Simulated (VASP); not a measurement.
Set up this calculation in VASP 6.6.1, as the native input.

| Quantity | Value |
| --- | --- |
| Task | single point |
| Functional | PBEsol |
| Potentials or basis | VASP PAW PBE potentials, release 64 (Mo_sv, S) |
| Cutoff | 520 eV |
| k mesh | 12 × 12 × 4 |
| Occupations | methfessel-paxton, width 0.127 eV |
| Spin | no spin polarisation |
| Dipole correction | no |
| Further INCAR settings | ALGO = Normal; EDIFF = 1e-06; NBANDS = 35 |

The structure of MoS2 lies in POSCAR:

```
MoS2
1.0
    3.0399594101      0.0000000000      0.0000000000
   -1.5199797051      2.6326820756      0.0000000000
    0.0000000000      0.0000000000     14.0695401418
Mo S
2 4
Direct
    0.3333333333      0.6666666667      0.2500000000
    0.6666666667      0.3333333333      0.7500000000
    0.3333333333      0.6666666667      0.6259932117
    0.6666666667      0.3333333333      0.1259932117
    0.3333333333      0.6666666667      0.8740067883
    0.6666666667      0.3333333333      0.3740067883
```

One way to write it, as run:

INCAR

```
SYSTEM = MoS2
PREC = Accurate
ENCUT = 520
EDIFF = 1E-6
ISMEAR = 1
SIGMA = 0.127
LREAL = .False.
LASPH = .True.
NELM = 100
ALGO = Normal
ISIF = 2
LWAVE = .False.
LCHARG = .True.
GGA = PS
LELF = .True.
LVHAR = .True.
NBANDS = 35
```

KPOINTS

```
Automatic mesh
0
Gamma
  12 12 4
  0 0 0
```

Potentials or basis: VASP PAW PBE potentials, release 64 (Mo_sv, S).

Run with:

```sh
$ cat potpaw_PBE.64/Mo_sv/POTCAR potpaw_PBE.64/S/POTCAR > POTCAR
$ mpirun -np 1 vasp_std > vasp.out
```

Results of the run:

| Property | Result |
| --- | --- |
| Pressure | -7.2 GPa |
| Largest force | 2.380 eV/Å |
| Band gap on the k mesh | 0.88 eV (least direct gap 1.51 eV) |

Caveat: the stress differs along the axes, from -24 to 1 GPa; the PAW data sets were made with another functional, which shifts forces and pressure a little; this functional lacks dispersion, which binds layers or chains, so the pressure and a relaxed spacing across them are unreliable.

It took 5.2 min on 1 thread of Intel Xeon 8259CL (shared host), peak memory 0.31 GiB.
